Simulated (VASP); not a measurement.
Runs of VASP 6.6.1 on Be. The structure is that of space group P4_2/mnm (No. 136), or close to it. The cells are those of the table. 

| task | cell | cutoff (eV) | gap on the mesh (eV) | pressure (GPa) | largest force (eV/Å) |
| --- | --- | --- | --- | --- | --- |
| single point | a = 3.784, b = 3.784, c = 2.281 Å, 4 atoms | 600 | none | -2.9 | 0.05 |
| electric field gradients | a = 3.672, b = 3.672, c = 2.281 Å, 4 atoms | 520 | none | 4.2 | 0.12 |
| electric field gradients | a = 3.747, b = 3.747, c = 2.350 Å, 4 atoms | 520 | none | -4.2 | 0.10 |
| electric field gradients | a = 3.747, b = 3.747, c = 2.236 Å, 4 atoms | 520 | none | (a) | 0.07 |

Alike in all rows: level PBEsol; potentials or basis VASP PAW PBE potentials, release 64 (Be); no spin polarisation; k mesh 9 × 9 × 14; smearing fermi-dirac 0.05 eV.

Fill in the values left out.

(a) 1.9.

Caveats: the PAW data sets were made with another functional, which shifts forces and pressure a little; the cell stands under pressure (at least some runs); the stress differs along the axes, from -8 to -2 GPa (at least some runs).

A gap of «none» marks levels without a gap at the run's occupations.

Run times: 4 timed runs behind this (inputs of 4 atoms) needed 23 to 27 s of wall time each, on one MPI rank of Intel Xeon 8481C. Among them: PBEsol single point, 27 s. Launch command: `mpirun -np 1 vasp_std > vasp.out`. The hosts were shared with other jobs.
